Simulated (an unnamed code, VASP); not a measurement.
**AlGaAs2: VASP beside the unnamed code**

```xyz
4
Lattice="4.0155 0.0000 0.0000 0.0000 4.0155 0.0000 0.0000 0.0000 5.6623" Properties=species:S:1:pos:R:3 pbc="T T T"
Al    0.0000    0.0000    0.0000
As    0.0000    2.0078    1.4115
As    2.0078    0.0000    4.2509
Ga    2.0078    2.0078    2.8312
```

Alike in both runs: task single point; functional HSE06; k mesh 4 × 4 × 2; occupations fermi-dirac, width 0.2 eV; no spin polarisation.

|  | VASP | unnamed code |
| --- | --- | --- |
| version | VASP 6.6.1 | unnamed code |
| potentials or method | VASP PAW PBE potentials, release 64 (Al, As_d, Ga_d) | plane waves |
| plane-wave cutoff (eV) | 400 | 420 |
| valence electrons in the cell | 46 | 46 |

VASP gave:

| Item | Value |
| --- | --- |
| rms of the force components (eV/Å) | 0.017 |

Question: What did the unnamed code give for the same quantities?

Answer: rms of the force components (eV/Å): 0.012.

The functional is the same, so the differences come from potentials, cutoffs and numerics. The unnamed code's warnings: stress exchange threshold loose, stress scf threshold loose.

The k mesh is coarse, so the values compare programs but aren't converged.

Time and hardware:

|  | VASP | unnamed code |
| --- | --- | --- |
| wall time | not given | 32 s |
| run on | 1 core | 4 threads |
| processor | AMD EPYC 7R43 (Zen 3) | Arm Neoverse N1 |
| launch command | `mpirun -np 1 vasp_std > vasp.out` | `dft run input.yaml --threads 4 --pin off --max-ram 3686MiB --backend cpu --events-out ev --progress --plain --runs-dir out` |

Each time is that of a single run on a shared host, so it is rough. A run may also have computed things that aren't shown. The unnamed code was a development build.
